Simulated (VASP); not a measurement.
# SrCl2 (Fm-3m) in VASP: single point with PBE

Aim: the single point of SrCl2 with PBE.

All numbers are computed with VASP 6.6.1; they aren't measurements. Logs are shortened: lines on timing, memory, paths and dates and some standing lists are left out, and cuts for length are marked.

### 1 The cell of the first run

The structure is cubic, space group Fm-3m (No. 225). Conventional cell: a = 6.995 Å, b = 6.995 Å, c = 6.995 Å, α = 90.00°, β = 90.00°, γ = 90.00°. Within 4.0 Å of Sr (site symmetry m-3m) lie 8 Cl at 3.03 Å. Within 4.0 Å of Cl (site symmetry -43m) lie 4 Sr at 3.03 Å and 6 Cl at 3.50 Å.

### 2 Single point, PBE

Contents of INCAR:

```
PREC = Accurate
ENCUT = 500
EDIFF = 1E-6
ISMEAR = 0
SIGMA = 0.01
LREAL = False
LASPH = True
NELM = 120
ALGO = Normal
ISIF = 2
LWAVE = False
LCHARG = False
GGA = PE
NBANDS = 19
GGA_COMPAT = False
```

Contents of KPOINTS:

```
regular mesh
0
Gamma
  2 2 2
```

Contents of POSCAR:

```
SrCl2
1.0
    0.0000000000      3.4977180853      3.4977180853
    3.4977180853      0.0000000000      3.4977180853
    3.4977180853      3.4977180853      0.0000000000
Sr Cl
1 2
Direct
    0.0000000000      0.0000000000      0.0000000000
    0.2500000000      0.2500000000      0.2500000000
    0.7500000000      0.7500000000      0.7500000000
```

Potentials or basis: VASP PAW PBE potentials, release 64 (Sr_sv, Cl).

Started as:

```
$ cat potpaw_PBE.64/Sr_sv/POTCAR potpaw_PBE.64/Cl/POTCAR > POTCAR
$ mpirun -np 1 vasp_std > vasp.out
```

OUTCAR:

```text
PREC = Accurate
   ENCUT = 500
   EDIFF = 1E-6
   ISMEAR = 0
   LREAL = False
   LASPH = True
   NELM = 120
   ISIF = 2
   GGA = PE

 ion  position               nearest neighbor table
   1  0.000  0.000  0.000-   3 3.03   3 3.03   3 3.03   2 3.03   2 3.03   2 3.03   3 3.03   2 3.03

   2  0.250  0.250  0.250-   1 3.03   1 3.03   1 3.03   1 3.03
   3  0.750  0.750  0.750-   1 3.03   1 3.03   1 3.03   1 3.03

  LATTYP: Found a face centered cubic cell.
 ALAT       =     6.9954361706

  Lattice vectors:

 A1 = (   0.0000000000,   3.4977180853,   3.4977180853)
 A2 = (   3.4977180853,   0.0000000000,   3.4977180853)
 A3 = (   3.4977180853,   3.4977180853,   0.0000000000)

Analysis of symmetry for initial positions (statically):
=====================================================================
 Subroutine PRICEL returns:
 Original cell was already a primitive cell.

 Routine SETGRP: Setting up the symmetry group for a
 face centered cubic supercell.

 Subroutine GETGRP returns: Found 48 space group operations
 (whereof 48 operations were pure point group operations)
 out of a pool of 48 trial point group operations.

The static configuration has the point symmetry O_h .

Analysis of symmetry for dynamics (positions and initial velocities):
=====================================================================
 Subroutine PRICEL returns:
 Original cell was already a primitive cell.

 Routine SETGRP: Setting up the symmetry group for a
 face centered cubic supercell.

 Subroutine GETGRP returns: Found 48 space group operations
 (whereof 48 operations were pure point group operations)
 out of a pool of 48 trial point group operations.

The dynamic configuration has the point symmetry O_h .

 Subroutine INISYM returns: Found 48 space group operations
 (whereof 48 operations are pure point group operations),
 and found     1 'primitive' translations

----------------------------------------------------------------------------------------

                                     Primitive cell

  volume of cell :      85.5824

  direct lattice vectors                    reciprocal lattice vectors
     0.000000000  3.497718085  3.497718085    -0.142950343  0.142950343  0.142950343
     3.497718085  0.000000000  3.497718085     0.142950343 -0.142950343  0.142950343
     3.497718085  3.497718085  0.000000000     0.142950343  0.142950343 -0.142950343

  length of vectors
     4.946520354  4.946520354  4.946520354     0.247597257  0.247597257  0.247597257

  position of ions in fractional coordinates (direct lattice)
     0.000000000  0.000000000  0.000000000
     0.250000000  0.250000000  0.250000000
     0.750000000  0.750000000  0.750000000

  ion indices of the primitive-cell ions
   primitive index   ion index
                 1           1
                 2           2
                 3           3

----------------------------------------------------------------------------------------

 KPOINTS: regular mesh

Automatic generation of k-mesh.
 Grid dimensions read from file:
 generate k-points for:    2    2    2

 Generating k-lattice:

  Cartesian coordinates                     Fractional coordinates (reciprocal lattice)
    -0.071475171  0.071475171  0.071475171     0.500000000  0.000000000  0.000000000
     0.071475171 -0.071475171  0.071475171     0.000000000  0.500000000  0.000000000
     0.071475171  0.071475171 -0.071475171     0.000000000  0.000000000  0.500000000

  Length of vectors
     0.123798629  0.123798629  0.123798629

  Shift w.r.t. Gamma in fractional coordinates (k-lattice)
     0.000000000  0.000000000  0.000000000

 Subroutine IBZKPT returns following result:
 ===========================================

 Found      3 irreducible k-points:

 Following reciprocal coordinates:
            Coordinates               Weight
  0.000000  0.000000  0.000000      1.000000
  0.500000  0.000000  0.000000      4.000000
  0.500000  0.500000  0.000000      3.000000
   k-points           NKPTS =      3   k-points in BZ     NKDIM =      3   number of bands    NBANDS=     19
   number of dos      NEDOS =    301   number of ions     NIONS =      3
   total plane-waves  NPLWV =  46656
   dimension x,y,z NGX =    36 NGY =   36 NGZ =   36
   dimension x,y,z NGXF=    72 NGYF=   72 NGZF=   72
   ions per type =               1   2
   NGX,Y,Z   is equivalent  to a cutoff of  12.10, 12.10, 12.10 a.u.
   NGXF,Y,Z  is equivalent  to a cutoff of  24.20, 24.20, 24.20 a.u.
 SYSTEM =  unknown system
   PREC   = accura    normal or accurate (medium, high low for compatibility)
   ISTART =      0    job   : 0-new  1-cont  2-samecut
   ICHARG =      2    charge: 1-file 2-atom 10-const
   ISPIN  =      1    spin polarized calculation?
   LNONCOLLINEAR =      F non collinear calculations
   LSORBIT =      F    spin-orbit coupling
   LASPH  =      T    aspherical Exc in radial PAW
   ENCUT  =  500.0 eV  36.75 Ry    6.06 a.u.   9.02  9.02  9.02*2*pi/ulx,y,z
   NELM   =    120;   NELMIN=  2; NELMDL= -5     # of ELM steps
   EDIFF  = 0.1E-05   stopping-criterion for ELM
   LREAL  =      F    real-space projection
[... 7 lines left out ...]
   TEBEG  =    0.0;   TEEND  =   0.0 temperature during run
   PSTRESS=    0.0 pullay stress
   NELECT =      24.0000    total number of electrons
   NUPDOWN=      -1.0000    fix difference up-down
   EMIN   =  10.00;   EMAX   =-10.00  energy-range for DOS
   EFERMI =   0.00;   METHOD = LEGACY
   ISMEAR =     0;   SIGMA  =   0.01  broadening in eV -4-tet -1-fermi 0-gaus
   EFERMI_NEDOS =   21; number of points for ismear=-14 and -15
   IALGO  =     38    algorithm
   IMIX   =      4    mixing-type and parameters
     AMIX     =   0.40;   BMIX     =  1.00
     AMIX_MAG =   1.60;   BMIX_MAG =  1.00
  volume/ion in A,a.u.               =      28.53       192.51
  Fermi-wavevector in a.u.,A,eV,Ry     =   1.071562  2.024958 15.622809  1.148244
  Thomas-Fermi vector in A             =   2.207306
   LORBIT       =      0    0 simple, 1 ext, 2 COOP (PROOUT), +10 PAW based schemes
   GGA     = PE    functional components
   LHFCALC =     F    Hartree Fock is set to
   AEXX    =    0.0000 exact exchange contribution
   IVDW    =     0    specifies the selected vdW correction
   LEPSILON=     F    determine dielectric tensor
   LRPA    =     F    only Hartree local field effects (RPA)
 non-spin polarized calculation
 Gauss-broadening in eV      SIGMA  =   0.01
  energy-cutoff  :      500.00
  volume of cell :       85.58
 maximum number of plane-waves:      2200
 NGX is ok and might be reduce to    36

 number of electron      24.0000002 magnetization

 Free energy of the ion-electron system (eV)
  ---------------------------------------------------
  ext. energy  EPLUGINS =         0.00000000
  ---------------------------------------------------
  free energy    TOTEN  =       -12.74673162 eV

  energy without entropy =      -12.74673162  energy(sigma->0) =      -12.74673162

 E-fermi :   0.2138     XC(G=0):  -8.2443

 val. band max:        0.1165774301   @ k =   0.5000   0.5000   0.0000
 cond. band min:       5.4129755629   @ k =   0.0000   0.0000   0.0000
 fundamental gap:      5.2963981328
 Fermi energy:         0.2138400548

 k-point     1 :       0.0000    0.0000    0.0000
  band No.  band energies     occupation
      1     -32.8259      2.00000
      2     -14.8132      2.00000
      3     -14.8132      2.00000
      4     -14.8132      2.00000
      5     -13.1630      2.00000
      6     -12.3280      2.00000
      7      -1.9851      2.00000
      8      -1.9851      2.00000
      9      -1.9851      2.00000
     10      -0.2180      2.00000
     11      -0.2180      2.00000
     12      -0.2180      2.00000
     13       5.4130      0.00000
     14       6.1987      0.00000
     15       6.1987      0.00000
     16       9.1268      0.00000
     17       9.1268      0.00000
     18       9.1279      0.00000
     19       9.3630      0.00000

 k-point     2 :       0.5000    0.0000    0.0000
  band No.  band energies     occupation
      1     -32.8229      2.00000
      2     -15.0795      2.00000
      3     -14.8264      2.00000
      4     -14.8264      2.00000
      5     -12.7709      2.00000
      6     -12.4124      2.00000
      7      -1.4294      2.00000
      8      -1.4294      2.00000
      9      -1.3687      2.00000
     10      -1.1894      2.00000
     11      -0.9225      2.00000
     12      -0.9225      2.00000
     13       6.8024      0.00000
     14       6.8024      0.00000
     15       7.5757      0.00000
     16       7.9653      0.00000
     17       8.6815      0.00000
     18       8.6815      0.00000
     19       8.8293      0.00000

 k-point     3 :       0.5000    0.5000    0.0000
  band No.  band energies     occupation
      1     -32.8219      2.00000
      2     -15.1374      2.00000
      3     -14.8446      2.00000
      4     -14.8446      2.00000
      5     -12.6251      2.00000
      6     -12.4347      2.00000
      7      -2.6105      2.00000
      8      -1.7451      2.00000
      9      -1.7451      2.00000
     10      -0.2821      2.00000
     11      -0.2821      2.00000
     12       0.1166      2.00000
     13       5.6103      0.00000
     14       7.1154      0.00000
     15       7.6758      0.00000
     16       8.0783      0.00000
     17       8.0783      0.00000
     18       8.7375      0.00000
     19       9.9578      0.00000

------------------------ aborting loop because EDIFF is reached ----------------------------------------

  FORCE on cell =-STRESS in cart. coord.  units (eV):
  Direction    XX          YY          ZZ          XY          YZ          ZX
  --------------------------------------------------------------------------------------
  -------------------------------------------------------------------------------------
  Total        0.5239002      0.5239002      0.5239002     -0.0000000     -0.0000000     -0.0000000
  in kB        9.8078717      9.8078717      9.8078717     -0.0000000     -0.0000000     -0.0000000
  external PRESSURE =       9.8078717 kB  Pullay stress =       0.0000000 kB

 VOLUME and BASIS-vectors are now :
 -----------------------------------------------------------------------------
  energy-cutoff  :      500.00
  volume of cell :       85.58
      direct lattice vectors                 reciprocal lattice vectors
     0.000000000  3.497718085  3.497718085    -0.142950343  0.142950343  0.142950343
     3.497718085  0.000000000  3.497718085     0.142950343 -0.142950343  0.142950343
     3.497718085  3.497718085  0.000000000     0.142950343  0.142950343 -0.142950343

 POSITION                                       TOTAL-FORCE (eV/Angst)
 -----------------------------------------------------------------------------------
      0.00000      0.00000      0.00000         0.000000      0.000000      0.000000
      1.74886      1.74886      1.74886         0.000000      0.000000      0.000000
      5.24658      5.24658      5.24658        -0.000000     -0.000000     -0.000000
 -----------------------------------------------------------------------------------
    total drift:                                0.000000      0.000000      0.000000

  FREE ENERGIE OF THE ION-ELECTRON SYSTEM (eV)
  ---------------------------------------------------
  free  energy   TOTEN  =       -12.7467316221 eV

  energy  without entropy=      -12.7467316221  energy(sigma->0) =      -12.74673162
```

Wall time 9.2 s (1 thread of Intel Xeon (Emerald Rapids), shared host); peak memory 0.2 GiB.

Results:

* Free energy: -12.7467 eV
* Pressure: 1.0 GPa
* Band gap on the k mesh: 5.30 eV (least direct gap 5.49 eV)

Levels at points of the mesh, in eV from the valence-band top:
```
           k point  band 8  band 9  band 10  band 11  band 12  band 13  band 14  band 15  band 16  band 17
(0.00, 0.00, 0.00)   -2.10   -2.10    -0.33    -0.33    -0.33     5.30     6.08     6.08     9.01     9.01
(0.50, 0.00, 0.00)   -1.55   -1.49    -1.31    -1.04    -1.04     6.69     6.69     7.46     7.85     8.56
(0.50, 0.50, 0.00)   -1.86   -1.86    -0.40    -0.40     0.00     5.49     7.00     7.56     7.96     7.96
```

Caveat: the k points lie up to 0.78 Å⁻¹ apart; the structure was generated, so it needn't be the stable form of SrCl2. A k mesh can miss the band edges.
